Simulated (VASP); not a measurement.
Input of a VASP 6.6.1 run:

The input POSCAR:

```
Mn
1.0
   -1.3683068635      1.3683068635      1.3683068635
    1.3683068635     -1.3683068635      1.3683068635
    1.3683068635      1.3683068635     -1.3683068635
Mn
1
Direct
    0.0000000000      0.0000000000      0.0000000000
```

INCAR.step1

```
ALGO     = Normal         # electronic algorithm
EDIFF    = 1E-4           # SCF threshold, eV
ENCUT    = 520            # plane-wave cutoff, eV
GGA      = PE             # functional
ISMEAR   = -1             # smearing method
LASPH    = True           # aspherical terms in the spheres
LCHARG   = False          # write CHGCAR
LREAL    = False          # projectors in reciprocal space
LWAVE    = True           # write WAVECAR
NBANDS   = 12             # bands
NELM     = 60             # most SCF steps
PREC     = Accurate       # precision mode
SIGMA    = 0.1            # smearing width, eV
```

Contents of INCAR.step2:

```
ALGO     = Normal         # electronic algorithm
EDIFF    = 1E-6           # SCF threshold, eV
ENCUT    = 520            # plane-wave cutoff, eV
ISIF     = 2              # what is computed and relaxed
ISMEAR   = -1             # smearing method
ISTART   = 1            
LASPH    = True           # aspherical terms in the spheres
LCHARG   = False          # write CHGCAR
LMIXTAU  = True         
LREAL    = False          # projectors in reciprocal space
LWAVE    = False          # write WAVECAR
METAGGA  = R2SCAN         # meta-GGA
NBANDS   = 12             # bands
NELM     = 60             # most SCF steps
PREC     = Accurate       # precision mode
SIGMA    = 0.1            # smearing width, eV
```

Contents of KPOINTS:

```
k-points
0
Gamma
  17 17 17
```

Potentials or basis: VASP PAW PBE potentials, release 64 (Mn_pv).

Launch:

```sh
$ cat potpaw_PBE.64/Mn_pv/POTCAR > POTCAR
$ cp INCAR.step1 INCAR
$ mpirun -np 1 vasp_std > vasp.out
$ cp INCAR.step2 INCAR
$ mpirun -np 1 vasp_std > vasp.out
```

**Question.** Predict the pressure.

**Answer.** 8.6 GPa.

Caveat: the PAW data sets were made with another functional, which shifts forces and pressure a little; the run has no spin polarisation. Spin polarisation is off, so any magnetic state and its effect on volume and gap are missing.

The r2SCAN single point behind this took 61 s on one MPI rank of Intel Xeon 6975P-C. The host was shared with other jobs.
